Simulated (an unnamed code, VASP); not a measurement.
**Two plane-wave programs on Cs**

```xyz
2
Lattice="5.5157 0.0000 0.0000 -2.7579 4.7767 0.0000 0.0000 0.0000 8.9086" Properties=species:S:1:pos:R:3 pbc="T T T"
Cs    0.0000    3.1845    6.6815
Cs    2.7579    1.5922    2.2272
```

Alike in both runs: functional PBE; k mesh 10 × 10 × 6; occupations gaussian, width 0.05 eV; no spin polarisation.

The unnamed code relaxed the structure, and its values are those at the end. VASP's run is a single point on that final structure, the one shown.

```csv
,VASP,unnamed code
version,VASP 6.6.1,unnamed code
potentials or method,"VASP PAW PBE potentials, release 64 (Cs_sv)","scalar-relativistic, plane waves, PAW"
plane-wave cutoff (eV),520,600
valence electrons in the cell,18,18
```

```tsv
	VASP	unnamed code	unnamed code less VASP
pressure (GPa)	0.0	0.0	+0.01
```

The functional is the same, so the differences come from potentials, cutoffs and numerics.

Spin-orbit coupling is off throughout.
